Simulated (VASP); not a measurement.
FeO:

```
CELL_PARAMETERS angstrom
0.00000 2.15540 2.15540
2.15540 0.00000 2.15540
2.15540 2.15540 0.00000
ATOMIC_POSITIONS crystal
Fe 0.00000 0.00000 0.00000
O 0.50000 0.50000 0.50000
```

Base run:

* Program: VASP 6.6.1
* Functional: PBE
* Potentials or basis: VASP PAW PBE potentials, release 64 (Fe, O)
* Cutoff: 600 eV
* k mesh: 9 × 9 × 9
* Occupations: methfessel-paxton, width 0.05 eV
* Spin: collinear spin, ferromagnetic start
* Starting moments: [3.41, 0.21] μB
* Fixed moment: 3.5 μB

Its results: pressure -6.3 GPa; site moments Fe +3.26; O +0.18 μB.

Task: After a change of settings the same cell gave: pressure -12.9 GPa; site moments Fe +2.71; O +0.05 μB. Which change was it?
A. fixed moment from 3.5 μB to 2.8 μB; moments at the start from [3.41, 0.21] to [2.83, 0.06]
B. fixed moment from 3.5 μB to 4.2 μB; moments at the start from [3.41, 0.21] to [3.88, 0.42]
C. fixed moment from 3.5 μB to 0.7 μB; moments at the start from [3.41, 0.21] to [0.73, -0.01]
D. fixed moment from 3.5 μB to 2.1 μB; moments at the start from [3.41, 0.21] to [2.18, -0.01]

Result: A.

Caveats: the cell stands under tension; the total moment is fixed, so each spin has its own Fermi level and the state may be an excited one; a cell with one magnetic atom can't hold antiferromagnetic order, which such compounds often take.

Run times: 5 timed runs behind this (PBE single point; inputs of 2 atoms) took 18 to 36 s of wall time each (median 27 s), on one MPI rank of Intel Xeon (Emerald Rapids) or Intel Xeon 8481C. Launch command: `mpirun -np 1 vasp_std > vasp.out`. The hosts were shared with other jobs.
